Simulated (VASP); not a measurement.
# Ti7SiO15 (a cell with a defect) in VASP: further runs

The runs below take Ti7SiO15 (a cell with a defect) through single point, with PBE.

All numbers are computed with VASP 6.6.1; they aren't measurements. Logs are shortened: lines on timing, memory, paths and dates and some standing lists are left out, and cuts for length are marked.

### Step 1. The cell of the first run

The cell holds a defect, 23 atoms: a = 6.567 Å, b = 6.567 Å, c = 5.927 Å, α = 90.00°, β = 90.00°, γ = 90.00°.

### Step 2. Single point, PBE

The input, INCAR:

```
SYSTEM = Ti7SiO15
ALGO = Normal
EDIFF = 1E-6
ENCUT = 1000
GGA = PE
GGA_COMPAT = .False.
ISIF = 2
ISMEAR = -1
LASPH = .True.
LCHARG = .False.
LREAL = Auto
LWAVE = .False.
NBANDS = 106
NELM = 120
PREC = Accurate
SIGMA = 0.01
```

The input, KPOINTS:

```
k-points
0
Gamma
  1 1 1
  0 0 0
```

The input, POSCAR:

```
Ti7SiO15
1.0
    4.6435389800      4.6435389800      0.0000000000
   -4.6435389800      4.6435389800      0.0000000000
    0.0000000000      0.0000000000      5.9273749100
Ti Si O
7 1 15
Direct
   -0.0010147497      0.4898777516      0.0370523556
    0.5016824294      0.0080605167      0.0102891870
   -0.0003661081     -0.0057287540      0.2811772943
    0.0113063570      0.4908334224      0.5342585070
    0.4947485786      0.0407722630      0.5146801253
   -0.0026545603     -0.0129703971      0.7812983139
    0.5087513413      0.5525227405      0.7382595262
    0.5105693462      0.5023605844      0.2452621946
    0.2002656587      0.4894172511      0.2417616683
    0.7033289652      0.0057929138      0.2166010347
   -0.0042083526      0.1951784488     -0.0277141667
   -0.0012106062      0.7855505834     -0.0188175219
    0.4986191771      0.6826201723      0.0174741289
    0.2957859292      0.0080158073      0.2162843232
    0.7859475695      0.4896880014      0.2334771183
    0.2100563339      0.4868354509      0.7419909764
    0.6947534669     -0.0071527025      0.7251765891
   -0.0009901011      0.1960374213      0.4816403343
    0.4982556675      0.6872483555      0.4611818412
    0.0019059835      0.7878040136      0.4791607160
    0.5020542846      0.3105500660      0.4529960704
    0.2986493382     -0.0024434693      0.7260139056
    0.7920515631      0.4937521870      0.7288613482
```

Potentials or basis: VASP PAW PBE potentials, release 64 (Ti_sv, Si, O_h).

The run is started by

```
> cat potpaw_PBE.64/Ti_sv/POTCAR potpaw_PBE.64/Si/POTCAR potpaw_PBE.64/O_h/POTCAR > POTCAR
> mpirun -np 1 vasp_gam > vasp.out
```

OUTCAR:

```text
SYSTEM = Ti7SiO15
   EDIFF = 1E-6
   ENCUT = 1000
   GGA = PE
   ISIF = 2
   ISMEAR = -1
   LASPH = .True.
   LREAL = Auto
   NELM = 120
   PREC = Accurate

 ion  position               nearest neighbor table
   1  0.999  0.490  0.037-   9 1.79  15 1.82  12 1.97  11 1.97
   2  0.502  0.008  0.010-  10 1.80  14 1.82  17 2.12  13 2.14  22 2.15
   3  1.000  0.994  0.281-  18 1.78  20 1.79  14 1.98  10 1.98
   4  0.011  0.491  0.534-  16 1.79  23 1.84  18 1.96  20 1.98   9 2.13
   5  0.495  0.041  0.515-  21 1.81  22 1.82  17 1.84  14 2.21
   6  0.997  0.987  0.781-  11 1.77  12 1.78  22 2.01  17 2.02  20 2.22
   7  0.509  0.553  0.738-  13 1.86  19 1.87  23 1.90  16 2.01   8 2.94   8 3.02
   8  0.511  0.502  0.245-  21 1.76  19 1.77  13 1.80  15 1.81   9 2.04   7 2.94   7 3.02
   9  0.200  0.489  0.242-   1 1.79   8 2.04   4 2.13
  10  0.703  0.006  0.217-   2 1.80   3 1.98
  11  0.996  0.195  0.972-   6 1.77   1 1.97
  12  0.999  0.786  0.981-   6 1.78   1 1.97
  13  0.499  0.683  0.017-   8 1.80   7 1.86   2 2.14
  14  0.296  0.008  0.216-   2 1.82   3 1.98   5 2.21
  15  0.786  0.490  0.233-   8 1.81   1 1.82
  16  0.210  0.487  0.742-   4 1.79   7 2.01
  17  0.695  0.993  0.725-   5 1.84   6 2.02   2 2.12
  18  0.999  0.196  0.482-   3 1.78   4 1.96
  19  0.498  0.687  0.461-   8 1.77   7 1.87
  20  0.002  0.788  0.479-   3 1.79   4 1.98   6 2.22
  21  0.502  0.311  0.453-   8 1.76   5 1.81
  22  0.299  0.998  0.726-   5 1.82   6 2.01   2 2.15
  23  0.792  0.494  0.729-   4 1.84   7 1.90

  LATTYP: Found a simple tetragonal cell.
 ALAT       =     6.5669558029
 C/A-ratio  =     0.9026061828

  Lattice vectors:

 A1 = (   4.6435389800,   4.6435389800,   0.0000000000)
 A2 = (  -4.6435389800,   4.6435389800,   0.0000000000)
 A3 = (   0.0000000000,   0.0000000000,   5.9273749100)

Analysis of symmetry for initial positions (statically):
=====================================================================
 Subroutine PRICEL returns:
 Original cell was already a primitive cell.

 Routine SETGRP: Setting up the symmetry group for a
 simple tetragonal supercell.

 Subroutine GETGRP returns: Found  1 space group operations
 (whereof  1 operations were pure point group operations)
 out of a pool of 16 trial point group operations.

The static configuration has the point symmetry C_1 .

Analysis of symmetry for dynamics (positions and initial velocities):
=====================================================================
 Subroutine PRICEL returns:
 Original cell was already a primitive cell.

 Routine SETGRP: Setting up the symmetry group for a
 simple tetragonal supercell.

 Subroutine GETGRP returns: Found  1 space group operations
 (whereof  1 operations were pure point group operations)
 out of a pool of 16 trial point group operations.

The dynamic configuration has the point symmetry C_1 .

 Subroutine INISYM returns: Found  1 space group operations
 (whereof  1 operations are pure point group operations),
 and found     1 'primitive' translations

----------------------------------------------------------------------------------------

                                     Primitive cell

  volume of cell :     255.6175

  direct lattice vectors                    reciprocal lattice vectors
     4.643538980  4.643538980  0.000000000     0.107676495  0.107676495  0.000000000
    -4.643538980  4.643538980  0.000000000    -0.107676495  0.107676495  0.000000000
     0.000000000  0.000000000  5.927374910     0.000000000  0.000000000  0.168708748

  length of vectors
     6.566955803  6.566955803  5.927374910     0.152277559  0.152277559  0.168708748

  position of ions in fractional coordinates (direct lattice)
     0.998985250  0.489877752  0.037052356
     0.501682429  0.008060517  0.010289187
     0.999633892  0.994271246  0.281177294
     0.011306357  0.490833422  0.534258507
     0.494748579  0.040772263  0.514680125
     0.997345440  0.987029603  0.781298314
[... 15 lines left out ...]
     0.298649338  0.997556531  0.726013906
     0.792051563  0.493752187  0.728861348

  ion indices of the primitive-cell ions
   primitive index   ion index
                 1           1
                 2           2
                 3           3
                 4           4
                 5           5
                 6           6
[... 15 lines left out ...]
                22          22
                23          23

----------------------------------------------------------------------------------------

 KPOINTS: k-points

Automatic generation of k-mesh.
 Grid dimensions read from file:
 generate k-points for:    1    1    1

 Generating k-lattice:

  Cartesian coordinates                     Fractional coordinates (reciprocal lattice)
     0.107676495  0.107676495  0.000000000     1.000000000  0.000000000  0.000000000
    -0.107676495  0.107676495  0.000000000     0.000000000  1.000000000  0.000000000
     0.000000000  0.000000000  0.168708748     0.000000000  0.000000000  1.000000000

  Length of vectors
     0.152277559  0.152277559  0.168708748

  Shift w.r.t. Gamma in fractional coordinates (k-lattice)
     0.000000000  0.000000000  0.000000000

 Subroutine IBZKPT returns following result:
 ===========================================

 Found      1 irreducible k-points:

 Following reciprocal coordinates:
            Coordinates               Weight
  0.000000  0.000000  0.000000      1.000000
   k-points           NKPTS =      1   k-points in BZ     NKDIM =      1   number of bands    NBANDS=    106
   number of dos      NEDOS =    301   number of ions     NIONS =     23
   total plane-waves  NPLWV = 313600
   dimension x,y,z NGX =    70 NGY =   70 NGZ =   64
   dimension x,y,z NGXF=   140 NGYF=  140 NGZF=  128
   ions per type =               7   1  15
   NGX,Y,Z   is equivalent  to a cutoff of  17.72, 17.72, 17.95 a.u.
   NGXF,Y,Z  is equivalent  to a cutoff of  35.44, 35.44, 35.90 a.u.
 SYSTEM =  Ti7SiO15
   PREC   = accura    normal or accurate (medium, high low for compatibility)
   ISTART =      0    job   : 0-new  1-cont  2-samecut
   ICHARG =      2    charge: 1-file 2-atom 10-const
   ISPIN  =      1    spin polarized calculation?
   LNONCOLLINEAR =      F non collinear calculations
   LSORBIT =      F    spin-orbit coupling
   LASPH  =      T    aspherical Exc in radial PAW
   ENCUT  = 1000.0 eV  73.50 Ry    8.57 a.u.  16.93 16.93 15.28*2*pi/ulx,y,z
   NELM   =    120;   NELMIN=  2; NELMDL= -5     # of ELM steps
   EDIFF  = 0.1E-05   stopping-criterion for ELM
   LREAL  =      T    real-space projection
   EDIFFG = 0.1E-04   stopping-criterion for IOM
   NSW    =      0    number of steps for IOM
[... 5 lines left out ...]
   TEBEG  =    0.0;   TEEND  =   0.0 temperature during run
   PSTRESS=    0.0 pullay stress
   NELECT =     178.0000    total number of electrons
   NUPDOWN=      -1.0000    fix difference up-down
   EMIN   =  10.00;   EMAX   =-10.00  energy-range for DOS
   EFERMI =   0.00;   METHOD = LEGACY
   ISMEAR =    -1;   SIGMA  =   0.01  broadening in eV -4-tet -1-fermi 0-gaus
   EFERMI_NEDOS =   21; number of points for ismear=-14 and -15
   IALGO  =     38    algorithm
   IMIX   =      4    mixing-type and parameters
     AMIX     =   0.40;   BMIX     =  1.00
     AMIX_MAG =   1.60;   BMIX_MAG =  1.00
  volume/ion in A,a.u.               =      11.11        75.00
  Fermi-wavevector in a.u.,A,eV,Ry     =   1.451058  2.742101 28.647992  2.105568
  Thomas-Fermi vector in A             =   2.568598
   LORBIT       =      0    0 simple, 1 ext, 2 COOP (PROOUT), +10 PAW based schemes
   GGA     = PE    functional components
   LHFCALC =     F    Hartree Fock is set to
   AEXX    =    0.0000 exact exchange contribution
   IVDW    =     0    specifies the selected vdW correction
   LEPSILON=     F    determine dielectric tensor
   LRPA    =     F    only Hartree local field effects (RPA)
 non-spin polarized calculation
  energy-cutoff  :     1000.00
  volume of cell :      255.62
 maximum number of plane-waves:      9178
 NGX is ok and might be reduce to    70
   NGX = 33   NGY = 33   NGZ = 31

 number of electron     178.0000001 magnetization

 Free energy of the ion-electron system (eV)
  ---------------------------------------------------
  ext. energy  EPLUGINS =         0.00000000
  ---------------------------------------------------
  free energy    TOTEN  =      -199.72978907 eV

  energy without entropy =     -199.72978907  energy(sigma->0) =     -199.72978907

 E-fermi :   6.7227     XC(G=0): -11.0101

 val. band max:        6.3655089895   @ k =   0.0000   0.0000   0.0000
 cond. band min:       7.2077666307   @ k =   0.0000   0.0000   0.0000
 fundamental gap:      0.8422576413
 Fermi energy:         6.7227160126

 k-point     1 :       0.0000    0.0000    0.0000
  band No.  band energies     occupation
      1     -51.9704      2.00000
      2     -51.8969      2.00000
      3     -51.8319      2.00000
      4     -51.7607      2.00000
      5     -51.7539      2.00000
      6     -51.7146      2.00000
[... 93 lines left out ...]
    100       8.2014      0.00000
    101       8.2635      0.00000
 [bands above 101 left out]

------------------------ aborting loop because EDIFF is reached ----------------------------------------

  FORCE on cell =-STRESS in cart. coord.  units (eV):
  Direction    XX          YY          ZZ          XY          YZ          ZX
  --------------------------------------------------------------------------------------
  -------------------------------------------------------------------------------------
  Total        1.1285610      1.4054403      3.7705847     -2.0336526     -0.2447276      1.5242274
  in kB        7.0736737      8.8091172     23.6335356    -12.7466708     -1.5339206      9.5536594
  external PRESSURE =      13.1721088 kB  Pullay stress =       0.0000000 kB

 VOLUME and BASIS-vectors are now :
 -----------------------------------------------------------------------------
  energy-cutoff  :     1000.00
  volume of cell :      255.62
      direct lattice vectors                 reciprocal lattice vectors
     4.643538980  4.643538980  0.000000000     0.107676495  0.107676495  0.000000000
    -4.643538980  4.643538980  0.000000000    -0.107676495  0.107676495  0.000000000
     0.000000000  0.000000000  5.927374910     0.000000000  0.000000000  0.168708748

 POSITION                                       TOTAL-FORCE (eV/Angst)
 -----------------------------------------------------------------------------------
      2.36406      6.91359      0.21962        -0.018856     -0.006315     -0.074648
      2.29215      2.36701      0.06099        -0.007434      0.006144     -0.074881
      0.02490      9.25878      1.66664        -0.017322      0.001900     -0.072133
     -2.22670      2.33171      3.16675        -0.009739     -0.015915     -0.061122
      2.10806      2.48671      3.05070         0.062954     -0.049722     -0.069344
      0.04790      9.21452      4.63105        -0.001390     -0.012040     -0.081527
[... 15 lines left out ...]
     -3.24540      6.01898      4.30336        -0.016371     -0.020027      0.031322
      1.38516      5.97068      4.32023         0.013911     -0.004946      0.032336
 -----------------------------------------------------------------------------------
    total drift:                               -0.016199     -0.031957      0.005206

  FREE ENERGIE OF THE ION-ELECTRON SYSTEM (eV)
  ---------------------------------------------------
  free  energy   TOTEN  =      -199.7297890746 eV

  energy  without entropy=     -199.7297890746  energy(sigma->0) =     -199.72978907
```

It took 2.3 min on 1 thread of Intel Xeon Platinum 8559C (Emerald Rapids), shared host; peak memory 0.61 GiB.

Results:

```yaml
Free_energy: -199.7298 eV
Pressure: 1.3 GPa
Largest_force: 0.106 eV/Å
```

Forces on the atoms (eV/Å):
```
Ti  -0.019 -0.006 -0.075
Ti  -0.007  0.006 -0.075
Ti  -0.017  0.002 -0.072
Ti  -0.010 -0.016 -0.061
Ti   0.063 -0.050 -0.069
Ti  -0.001 -0.012 -0.082
Ti   0.007 -0.034  0.011
Si   0.001 -0.006  0.007
O    0.053  0.038  0.042
O    0.009  0.013  0.034
O   -0.015  0.016  0.037
O    0.014 -0.014  0.043
O   -0.023  0.013  0.044
O   -0.015 -0.005  0.027
O   -0.014 -0.018  0.030
O    0.029  0.018  0.045
O    0.022  0.023  0.021
O   -0.013  0.012  0.041
O   -0.025  0.031 -0.043
O    0.014 -0.014  0.040
O   -0.048  0.028 -0.010
O   -0.016 -0.020  0.031
O    0.014 -0.005  0.032
```

Caveat: the k points lie up to 1.06 Å⁻¹ apart, too coarse for converged energies, forces and pressures.

(Part 1 of 2 ends here.)
